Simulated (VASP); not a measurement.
## Ta12H2N13: single point with PBE

The system is Ta12H2N13, a slab with vacuum.

```xyz
27
Lattice="6.1631 0.0000 0.0000 3.0816 5.3374 0.0000 0.0000 0.0000 17.2902" Properties=species:S:1:pos:R:3 pbc="T T T"
Ta    4.6224    4.4479    2.2580
Ta    3.0816    1.7791    2.2580
Ta    7.7039    4.4479    2.2580
Ta    6.1631    1.7791    2.2580
Ta    1.4276    2.7407    4.9002
Ta   -0.0916    0.0315    4.8507
Ta    4.6991    2.5259    4.9426
Ta    3.2414   -0.0332    4.9049
Ta    4.6966    0.8725    7.4745
Ta    6.1910    3.5262    7.2863
Ta    1.6504    0.7546    7.5695
Ta    3.2601    3.4915    7.5179
N     0.0000    0.0000    1.0000
N     1.5408    2.6687    1.0000
N     3.0816    0.0000    1.0000
N     4.6224    2.6687    1.0000
N     6.1064    3.5697    3.5569
N     4.6090    0.9061    3.5016
N     3.1101    3.5140    3.6842
N     1.5743    0.8827    3.6788
N     3.0598    1.7572    6.1427
N     4.6285    4.4641    6.0877
N     6.3254    1.6037    6.2829
N     7.8946    4.4151    6.3049
N     6.1789   -0.0702    8.7394
H     7.7450    2.6573    8.3959
H     6.1108   -0.0484    9.7598
```

- Program: VASP 6.6.1
- Task: single point
- Functional: PBE
- Potentials or basis: VASP PAW PBE potentials, release 64 (Ta_pv, N, H)
- Cutoff: 520 eV
- k mesh: 2 × 2 × 1
- Occupations: gaussian, width 0.05 eV
- Spin: collinear spin
- Starting moments: [0.0, 0.0, 0.0, 0.0, 0.0, 0.0, 0.0, 0.0, 0.0, 0.0, 0.0, 0.0, 0.0, 0.0, 0.0, 0.0, 0.0, 0.0, 0.0, 0.0, 0.0, 0.0, 0.0, 0.0, 1.0, 0.0, 0.0] μB

```yaml
Largest_force: 5.074 eV/Å
Net_moment: 0.00 μB per cell
Valence_electrons_inside_the_program's_atomic_spheres: Ta 8.77, 8.78, 8.80, 8.97, 8.99, 8.98, 8.81, 8.90 (each value once); N 3.57, 3.77, 3.79, 3.74, 3.75, 3.76, 3.81 (each value once); H 0.55, 0.70
```

Forces in eV/Å, atoms in the order of the input:
```
Ta   0.523 -0.296 -4.950
Ta   0.200 -0.146 -5.068
Ta  -0.337  0.350 -4.125
Ta  -0.384  0.095 -4.417
Ta  -0.014  0.012 -0.003
Ta  -0.006  0.013 -0.024
Ta   0.009 -0.013  0.008
Ta   0.007  0.011 -0.006
Ta  -0.012  0.022  0.027
Ta  -0.027 -0.009  0.042
Ta   0.017 -0.031  0.030
Ta   0.033 -0.013  0.030
N    0.315 -0.180  4.522
N    0.160 -0.119  4.621
N   -0.256  0.149  4.638
N   -0.228  0.145  4.591
N   -0.007 -0.006  0.004
N    0.001  0.007 -0.004
N    0.002 -0.002  0.003
N    0.006 -0.002 -0.003
N   -0.003 -0.001  0.017
N    0.006  0.004  0.002
N    0.007  0.016  0.011
N   -0.013 -0.011  0.025
N    0.006 -0.001  0.041
H   -0.002  0.003 -0.006
H   -0.002  0.002 -0.008
```

Levels at points of the mesh, in eV from the Fermi level:
Spin up:
| k point | band 96 | band 97 | band 98 | band 99 | band 100 | band 101 | band 102 | band 103 |
| --- | --- | --- | --- | --- | --- | --- | --- | --- |
| (0.00, 0.00, 0.00) | -0.80 | -0.78 | -0.66 | -0.51 | -0.33 | 0.04 | 0.20 | 0.53 |
| (0.50, 0.00, 0.00) | -1.36 | -0.59 | -0.38 | -0.22 | 0.15 | 0.19 | 0.39 | 0.56 |
| (0.50, 0.50, 0.00) | -1.06 | -0.90 | -0.53 | -0.24 | 0.10 | 0.23 | 0.36 | 0.57 |
| (0.00, 0.50, 0.00) | -1.05 | -0.93 | -0.44 | -0.27 | -0.04 | 0.22 | 0.37 | 0.57 |
Spin down:
| k point | band 97 | band 98 | band 99 | band 100 | band 101 | band 102 |
| --- | --- | --- | --- | --- | --- | --- |
| (0.00, 0.00, 0.00) | -0.78 | -0.66 | -0.51 | -0.33 | 0.04 | 0.20 |
| (0.50, 0.00, 0.00) | -0.59 | -0.38 | -0.22 | 0.15 | 0.19 | 0.39 |
| (0.50, 0.50, 0.00) | -0.90 | -0.53 | -0.24 | 0.10 | 0.23 | 0.36 |
| (0.00, 0.50, 0.00) | -0.93 | -0.44 | -0.27 | -0.04 | 0.22 | 0.37 |

It took 7.2 min on 4 MPI ranks on Intel(R) Xeon(R) Platinum 8488C (Sapphire Rapids) (shared host), peak memory 0.37 GiB a rank.

Caveat: the k points lie up to 0.59 Å⁻¹ apart; there is no dipole correction, which matters where the two faces differ; spin-orbit coupling is left out, which moves the levels of the heavy elements.
